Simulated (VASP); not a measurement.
Crystal: CdSe.

```
Cd Se
1.0
     4.34024    0.00000    0.00000
    -2.17012    3.75876    0.00000
     0.00000    0.00000    7.07784
Cd Se
2 2
Cartesian
  2.2180 1.2245 3.5296
  -0.0485 2.5331 7.0685
  2.1388 1.2717 6.2085
  0.0319 2.4882 2.6696
```

Base run:

- Program: VASP 6.6.1
- Functional: r2SCAN
- Potentials or basis: VASP PAW PBE potentials, release 64 (Cd, Se)
- Cutoff: 550 eV
- k mesh: 7 × 7 × 4
- Occupations: fermi-dirac, width 0.01 eV
- Spin: no spin polarisation

Its results: band gap on the k mesh 1.09 eV; pressure 0.2 GPa; largest force 0.120 eV/Å.

Problem. The run is repeated on the same cell with these changes: functional from r2SCAN to PBE; cutoff from 550 eV to 500 eV; occupations from fermi-dirac, width 0.01 eV to gaussian, width 0.01 eV. What comes out?

Solution. Band gap on the k mesh 0.61 eV; pressure 1.7 GPa; largest force 0.122 eV/Å.

Caveats: the PAW data sets were made with another functional, which shifts forces and pressure a little (at least some runs); semilocal functionals underestimate gaps, and a narrow one can read as zero (at least some runs).

Wall-clock times with 4 atoms in the input: PBE single point, 3.4 min; r2SCAN single point, 15 min. They ran on one MPI rank of Intel Xeon 8259CL. Launch command: `mpirun -np 1 vasp_std > vasp.out`. Each time covers all that its run computed. The hosts were shared with other jobs, which can slow a run.
